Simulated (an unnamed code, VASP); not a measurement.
**Ca3H2: VASP beside the unnamed code**

```
CELL_PARAMETERS angstrom
6.03345 0.00000 0.00000
-3.01672 5.22512 0.00000
0.00000 0.00000 4.29529
ATOMIC_POSITIONS crystal
Ca 0.00000 0.00000 0.00000
Ca 0.33333 0.66667 0.59121
Ca 0.66667 0.33333 0.40879
H 0.33333 0.66667 0.08948
H 0.66667 0.33333 0.91052
```

Alike in both runs: functional PBE; k mesh 12 × 12 × 8; occupations gaussian, width 0.1 eV; no spin polarisation.

The unnamed code relaxed the structure, and its values are those at the end. VASP's run is a single point on that final structure, the one shown.

|  | VASP | unnamed code |
| --- | --- | --- |
| version | VASP 6.6.1 | unnamed code |
| potentials or method | VASP PAW PBE potentials, release 64 (Ca_sv, H) | scalar-relativistic, plane waves, PAW |
| plane-wave cutoff (eV) | 520 | 420 |
| valence electrons in the cell | 32 | 32 |

```tsv
	VASP	unnamed code	unnamed code less VASP
gap on the k mesh at the Fermi level (eV)	none	none	-
pressure (GPa)	0.0	0.0	-0.01
```

A gap of «none» marks a metal or a gap that the smearing closes. The functional is the same, so the differences come from potentials, cutoffs and numerics.

Time and hardware:

- unnamed code: 233 s of wall time on 1 thread of an Arm Neoverse V1, started by `dft run input.yaml --threads 1 --pin off --max-ram 2560MiB --backend cpu --events-out ev --progress --plain --runs-dir out`.

Each run was timed once on a host shared with other jobs, which can slow it. The unnamed code's time covers its whole relaxation, of 11 steps. The unnamed code was a development build. These times show the scale of the cost.
